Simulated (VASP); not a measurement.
Write the native input for VASP 6.6.1 that does the following.

| Item | Value |
| --- | --- |
| Task | single point |
| Functional | PBEsol |
| Potentials or basis | VASP PAW PBE potentials, release 64 (Ag, O) |
| Cutoff | 520 eV |
| k mesh | 18 × 18 × 18 |
| Occupations | gaussian, width 0.15 eV |
| Spin | no spin polarisation |
| Dipole correction | no |
| Further INCAR settings | ALGO = Normal; EDIFF = 1e-07; NBANDS = 16 |

The structure of AgO lies in POSCAR:

```
AgO
1.0
    0.0000000000      2.3478000000      2.3478000000
    2.3478000000      0.0000000000      2.3478000000
    2.3478000000      2.3478000000      0.0000000000
Ag O
1 1
Direct
    0.0000000000      0.0000000000      0.0000000000
    0.7500000000      0.7500000000      0.7500000000
```

This cell differs from its parent crystal: strain -0.025 along x and y, -0.025 along z.

The input as run:

INCAR

```
ALGO = Normal
EDIFF = 1E-7
ENCUT = 520
GGA = PS
ISIF = 2
ISMEAR = 0
LASPH = True
LCHARG = False
LREAL = False
LWAVE = False
NBANDS = 16
NELM = 80
PREC = Accurate
SIGMA = 0.15
```

KPOINTS

```
k-points
0
Gamma
  18 18 18
```

Potentials or basis: VASP PAW PBE potentials, release 64 (Ag, O).

Command:

```sh
$ cat potpaw_PBE.64/Ag/POTCAR potpaw_PBE.64/O/POTCAR > POTCAR
$ mpirun -np 1 vasp_std > vasp.out
```

It gave:

- Pressure: 25.3 GPa
- Band gap on the k mesh: zero (an odd number of electrons rules out a gap without spin polarisation)

Caveat: the cell differs from its parent crystal (strain -0.025 along x and y, -0.025 along z); the cell stands under pressure; the PAW data sets were made with another functional, which shifts forces and pressure a little; an odd number of electrons without spin polarisation forces a metal; a magnetic or distorted state may lie lower.

Wall time 2.5 min on 1 thread of Intel(R) Xeon(R) Platinum 8488C (Sapphire Rapids), on a shared host, peak memory 0.22 GiB.
